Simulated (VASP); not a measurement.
# Ga2O3 (R-3c) in VASP: further runs

Ga2O3 is run at these levels: PBE; tasks: single point.

Program: VASP 6.6.1. These are calculated values, not measurements. Logs are shortened: lines on timing, memory, paths and dates and some standing lists are left out, and cuts for length are marked.

## Step 1: The cell of the first run

The structure is trigonal, space group R-3c (No. 167). The conventional cell has a = 4.985 Å, b = 4.985 Å, c = 13.442 Å, α = 90.00°, β = 90.00°, γ = 120.00°. Within 2.6 Å of Ga (site symmetry 3) lie 6 O at 1.93 to 2.07 Å. O (site symmetry 2) has 4 Ga at 1.93 to 2.07 Å and 12 O at 2.62 to 3.01 Å within 3.1 Å.

## Step 2: Single point, PBE

File INCAR:

```
SYSTEM = Ga2O3
PREC = Accurate ; ENCUT = 520
EDIFF = 1E-7 ; ISMEAR = 0
SIGMA = 0.01 ; LREAL = .False.
LASPH = .True. ; NELM = 60
ALGO = Normal ; ISIF = 2
LWAVE = .False. ; LCHARG = .False.
GGA = PE ; NBANDS = 55
```

File KPOINTS:

```
regular mesh
0
Gamma
  4 4 4
  0 0 0
```

File POSCAR:

```
Ga2O3
1.0
    2.4922618274      1.4389080369      4.4806422531
   -2.4922618274      1.4389080369      4.4806422531
    0.0000000000     -2.8778160739      4.4806422531
Ga O
4 6
Direct
    0.3554069775      0.3554069775      0.3554069775
    0.1445930225      0.1445930225      0.1445930225
    0.6445930225      0.6445930225      0.6445930225
    0.8554069775      0.8554069775      0.8554069775
    0.5536227358      0.9463772642      0.2500000000
    0.2500000000      0.5536227358      0.9463772642
    0.9463772642      0.2500000000      0.5536227358
    0.4463772642      0.0536227358      0.7500000000
    0.7500000000      0.4463772642      0.0536227358
    0.0536227358      0.7500000000      0.4463772642
```

Potentials or basis: VASP PAW PBE potentials, release 64 (Ga_d, O).

Run with:

```sh
cat potpaw_PBE.64/Ga_d/POTCAR potpaw_PBE.64/O/POTCAR > POTCAR
mpirun -np 1 vasp_std > vasp.out
```

OUTCAR:

```text
SYSTEM = Ga2O3
   PREC = Accurate
   ENCUT = 520
   EDIFF = 1E-7
   ISMEAR = 0
   LREAL = .False.
   LASPH = .True.
   NELM = 60
   ISIF = 2
   GGA = PE

 ion  position               nearest neighbor table
   1  0.355  0.355  0.355-   9 1.93   8 1.93  10 1.93   7 2.07   5 2.07   6 2.07   2 2.83
   2  0.145  0.145  0.145-  10 1.93   8 1.93   9 1.93   6 2.07   5 2.07   7 2.07   1 2.83
   3  0.645  0.645  0.645-   6 1.93   5 1.93   7 1.93  10 2.07   8 2.07   9 2.07   4 2.83
   4  0.855  0.855  0.855-   7 1.93   5 1.93   6 1.93   9 2.07   8 2.07  10 2.07   3 2.83
   5  0.554  0.946  0.250-   3 1.93   4 1.93   1 2.07   2 2.07
   6  0.250  0.554  0.946-   3 1.93   4 1.93   2 2.07   1 2.07
   7  0.946  0.250  0.554-   4 1.93   3 1.93   1 2.07   2 2.07
   8  0.446  0.054  0.750-   1 1.93   2 1.93   3 2.07   4 2.07
   9  0.750  0.446  0.054-   1 1.93   2 1.93   4 2.07   3 2.07
  10  0.054  0.750  0.446-   2 1.93   1 1.93   3 2.07   4 2.07

  LATTYP: Found a trigonal (rhomboedric) cell.
 ALAT       =     5.3252211555
 COS(alpha) =     0.5619314959

  Lattice vectors:

 A1 = (   2.4922618274,   1.4389080369,   4.4806422531)
 A2 = (  -2.4922618274,   1.4389080369,   4.4806422531)
 A3 = (   0.0000000000,  -2.8778160739,   4.4806422531)

Analysis of symmetry for initial positions (statically):
=====================================================================
 Subroutine PRICEL returns:
 Original cell was already a primitive cell.

 Routine SETGRP: Setting up the symmetry group for a
 trigonal (rhombohedral) supercell.

 Subroutine GETGRP returns: Found 12 space group operations
 (whereof  6 operations were pure point group operations)
 out of a pool of 12 trial point group operations.

The static configuration has the point symmetry S_6 .
 The point group associated with its full space group is D_3d.

Analysis of symmetry for dynamics (positions and initial velocities):
=====================================================================
 Subroutine PRICEL returns:
 Original cell was already a primitive cell.

 Routine SETGRP: Setting up the symmetry group for a
 trigonal (rhombohedral) supercell.

 Subroutine GETGRP returns: Found 12 space group operations
 (whereof  6 operations were pure point group operations)
 out of a pool of 12 trial point group operations.

The dynamic configuration has the point symmetry S_6 .
[... 110 lines left out ...]
   ISIF   =      2    stress and relaxation
   ISYM   =      2    0-nonsym 1-usesym 2-fastsym
   POTIM  = 0.5000    time-step for ionic-motion
   TEBEG  =    0.0;   TEEND  =   0.0 temperature during run
   PSTRESS=    0.0 pullay stress
   NELECT =      88.0000    total number of electrons
   NUPDOWN=      -1.0000    fix difference up-down
   EMIN   =  10.00;   EMAX   =-10.00  energy-range for DOS
   EFERMI =   0.00;   METHOD = LEGACY
   ISMEAR =     0;   SIGMA  =   0.01  broadening in eV -4-tet -1-fermi 0-gaus
   EFERMI_NEDOS =   21; number of points for ismear=-14 and -15
   IALGO  =     38    algorithm
   IMIX   =      4    mixing-type and parameters
     AMIX     =   0.40;   BMIX     =  1.00
     AMIX_MAG =   1.60;   BMIX_MAG =  1.00
  volume/ion in A,a.u.               =       9.64        65.06
  Fermi-wavevector in a.u.,A,eV,Ry     =   1.588046  3.000971 34.312382  2.521889
  Thomas-Fermi vector in A             =   2.687110
   LORBIT       =      0    0 simple, 1 ext, 2 COOP (PROOUT), +10 PAW based schemes
   GGA     = PE    functional components
   LHFCALC =     F    Hartree Fock is set to
   AEXX    =    0.0000 exact exchange contribution
   IVDW    =     0    specifies the selected vdW correction
   LEPSILON=     F    determine dielectric tensor
   LRPA    =     F    only Hartree local field effects (RPA)
 non-spin polarized calculation
 Gauss-broadening in eV      SIGMA  =   0.01
  energy-cutoff  :      520.00
  volume of cell :       96.41
 maximum number of plane-waves:      2612
   NGX = 19   NGY = 19   NGZ = 19

 number of electron      87.9999977 magnetization

 Free energy of the ion-electron system (eV)
  ---------------------------------------------------
  ext. energy  EPLUGINS =         0.00000000
  ---------------------------------------------------
  free energy    TOTEN  =       -59.24107309 eV

  energy without entropy =      -59.24107309  energy(sigma->0) =      -59.24107309

 E-fermi :   4.5646     XC(G=0): -12.2004

 val. band max:        4.5113760201   @ k =   0.2500   0.0000   0.0000
 cond. band min:       7.3997154288   @ k =   0.0000   0.0000   0.0000
 fundamental gap:      2.8883394087
 Fermi energy:         4.5645525312

 k-point     1 :       0.0000    0.0000    0.0000
  band No.  band energies     occupation
      1     -14.4644      2.00000
      2     -12.4481      2.00000
      3     -12.4481      2.00000
      4     -12.4255      2.00000
      5     -12.3980      2.00000
      6     -12.3980      2.00000
[... 743 lines left out ...]
     54      16.1479      0.00000
     55      17.5978      0.00000

------------------------ aborting loop because EDIFF is reached ----------------------------------------

  FORCE on cell =-STRESS in cart. coord.  units (eV):
  Direction    XX          YY          ZZ          XY          YZ          ZX
  --------------------------------------------------------------------------------------
  -------------------------------------------------------------------------------------
  Total        6.5226494      6.5226494      5.7601571      0.0000000     -0.0000000      0.0000000
  in kB      108.3967830    108.3967830     95.7252898      0.0000000     -0.0000000      0.0000000
  external PRESSURE =     104.1729519 kB  Pullay stress =       0.0000000 kB

 VOLUME and BASIS-vectors are now :
 -----------------------------------------------------------------------------
  energy-cutoff  :      520.00
  volume of cell :       96.41
      direct lattice vectors                 reciprocal lattice vectors
     2.492261827  1.438908037  4.480642253     0.200620976  0.115828574  0.074394097
    -2.492261827  1.438908037  4.480642253    -0.200620976  0.115828574  0.074394097
     0.000000000 -2.877816074  4.480642253     0.000000000 -0.231657149  0.074394097

 POSITION                                       TOTAL-FORCE (eV/Angst)
 -----------------------------------------------------------------------------------
      0.00000     -0.00000      4.77735         0.000000     -0.000000      0.072750
      0.00000     -0.00000      1.94361         0.000000      0.000000     -0.072750
      0.00000     -0.00000      8.66457         0.000000      0.000000     -0.072750
      0.00000     -0.00000     11.49832         0.000000     -0.000000      0.072750
     -0.97885      1.43891      7.84112        -0.018275      0.000000      0.000000
     -0.75671     -1.56716      7.84112         0.009137     -0.015826      0.000000
      1.73555      0.12825      7.84112         0.009137      0.015826      0.000000
      0.97885     -1.43891      5.60080         0.018275      0.000000     -0.000000
      0.75671      1.56716      5.60080        -0.009137      0.015826      0.000000
     -1.73555     -0.12825      5.60080        -0.009137     -0.015826      0.000000
 -----------------------------------------------------------------------------------
    total drift:                                0.000000     -0.000000     -0.000000

  FREE ENERGIE OF THE ION-ELECTRON SYSTEM (eV)
  ---------------------------------------------------
  free  energy   TOTEN  =       -59.2410730938 eV

  energy  without entropy=      -59.2410730938  energy(sigma->0) =      -59.24107309
```

OSZICAR:

```text
N       E                     dE             d eps       ncg     rms          rms(c)
DAV:   1     0.119774070359E+04    0.11977E+04   -0.39722E+04  1741   0.301E+03
DAV:   2     0.201273956837E+03   -0.99647E+03   -0.93130E+03  1438   0.826E+02
DAV:   3    -0.472883437328E+02   -0.24856E+03   -0.24169E+03  1639   0.263E+02
DAV:   4    -0.672128728067E+02   -0.19925E+02   -0.19729E+02  1820   0.805E+01
DAV:   5    -0.678580030999E+02   -0.64513E+00   -0.64372E+00  1900   0.149E+01    0.172E+01
DAV:   6    -0.591303417787E+02    0.87277E+01   -0.28331E+01  2574   0.601E+01    0.458E+00
DAV:   7    -0.592842013433E+02   -0.15386E+00   -0.29128E+00  1577   0.962E+00    0.324E+00
DAV:   8    -0.592717386274E+02    0.12463E-01   -0.45546E-01  2166   0.551E+00    0.128E+00
DAV:   9    -0.592400436919E+02    0.31695E-01   -0.17600E-01  2261   0.476E+00    0.199E-01
DAV:  10    -0.592409273654E+02   -0.88367E-03   -0.11580E-02  2025   0.103E+00    0.572E-02
DAV:  11    -0.592410521615E+02   -0.12480E-03   -0.15247E-03  1749   0.436E-01    0.190E-02
DAV:  12    -0.592410703376E+02   -0.18176E-04   -0.23455E-04  1856   0.147E-01    0.107E-02
DAV:  13    -0.592410738237E+02   -0.34861E-05   -0.28702E-05  1813   0.340E-02    0.585E-03
DAV:  14    -0.592410731000E+02    0.72368E-06   -0.28355E-06  2169   0.140E-02    0.121E-03
DAV:  15    -0.592410728727E+02    0.22732E-06   -0.32394E-07  1557   0.763E-03    0.679E-04
DAV:  16    -0.592410730308E+02   -0.15806E-06   -0.16511E-07  1080   0.265E-03    0.607E-04
DAV:  17    -0.592410730938E+02   -0.62990E-07   -0.36008E-08   981   0.186E-03
   1 F= -.59241073E+02 E0= -.59241073E+02  d E =-.277123E-15
```

It took 54 s on 1 thread of AMD EPYC 9R45 (Zen 5), shared host; peak memory 0.22 GiB.

What came out:

```
Free energy            : -59.2411 eV
Pressure               : 10.4 GPa
Largest force          : 0.073 eV/Å
Band gap on the k mesh : 2.89 eV (least direct gap 3.10 eV)
```

Forces on the atoms (eV/Å):
```
Ga   0.000  0.000  0.073
Ga   0.000  0.000 -0.073
Ga   0.000  0.000 -0.073
Ga   0.000  0.000  0.073
O   -0.018  0.000  0.000
O    0.009 -0.016  0.000
O    0.009  0.016  0.000
O    0.018  0.000  0.000
O   -0.009  0.016  0.000
O   -0.009 -0.016  0.000
```

Caveat: the cell stands under pressure. A k mesh can miss the band edges.

## Step 3: Single point, PBE

File INCAR:

```
PREC = Accurate
ENCUT = 520
EDIFF = 1E-6
ISMEAR = 0
SIGMA = 0.01
LREAL = False
LASPH = True
NELM = 60
ALGO = Normal
ISIF = 2
LWAVE = False
LCHARG = False
GGA = PE
NBANDS = 55
```

File KPOINTS:

```
regular mesh
0
Gamma
  4 4 4
```

POSCAR is that of step 2.

Potentials or basis: VASP PAW PBE potentials, release 64 (Ga_d, O).

Run with:

```sh
cat potpaw_PBE.64/Ga_d/POTCAR potpaw_PBE.64/O/POTCAR > POTCAR
mpirun -np 1 vasp_std > vasp.out
```

Run time: 44 s. Hardware: 1 thread of AMD EPYC 9R45 (Zen 5), shared host; peak memory 0.22 GiB.

The run converged. Its results:

| Item | Value |
| --- | --- |
| Free energy | -59.2411 eV |
| Pressure | 10.5 GPa |
| Largest force | 0.073 eV/Å |
| Band gap on the k mesh | 2.89 eV (least direct gap 3.10 eV) |

Forces on the atoms (eV/Å):
```
Ga   0.000  0.000  0.073
Ga   0.000  0.000 -0.073
Ga   0.000  0.000 -0.073
Ga   0.000  0.000  0.073
O   -0.018  0.000  0.000
O    0.009 -0.016  0.000
O    0.009  0.016  0.000
O    0.018  0.000  0.000
O   -0.009  0.016  0.000
O   -0.009 -0.016  0.000
```

Stress tensor (GPa, compression positive):
```
10.87  0.00  0.00
 0.00 10.87  0.00
 0.00  0.00  9.61
```

Levels at points of the mesh, in eV from the valence-band top:
```tsv
k point	band 40	band 41	band 42	band 43	band 44	band 45	band 46	band 47	band 48	band 49
(0.00, 0.00, 0.00)	-0.29	-0.27	-0.27	-0.21	-0.21	2.89	6.75	6.91	9.00	10.22
(0.50, 0.00, 0.00)	-1.16	-0.95	-0.95	-0.11	-0.11	6.47	6.47	6.82	6.82	9.99
(0.50, 0.50, 0.00)	-0.99	-0.81	-0.66	-0.21	-0.10	6.63	6.82	7.68	7.79	8.81
(0.50, 0.50, 0.50)	-1.44	-0.25	-0.25	-0.25	-0.25	5.94	5.94	7.93	7.93	9.57
```

Caveat: the cell stands under pressure. A k mesh can miss the band edges.
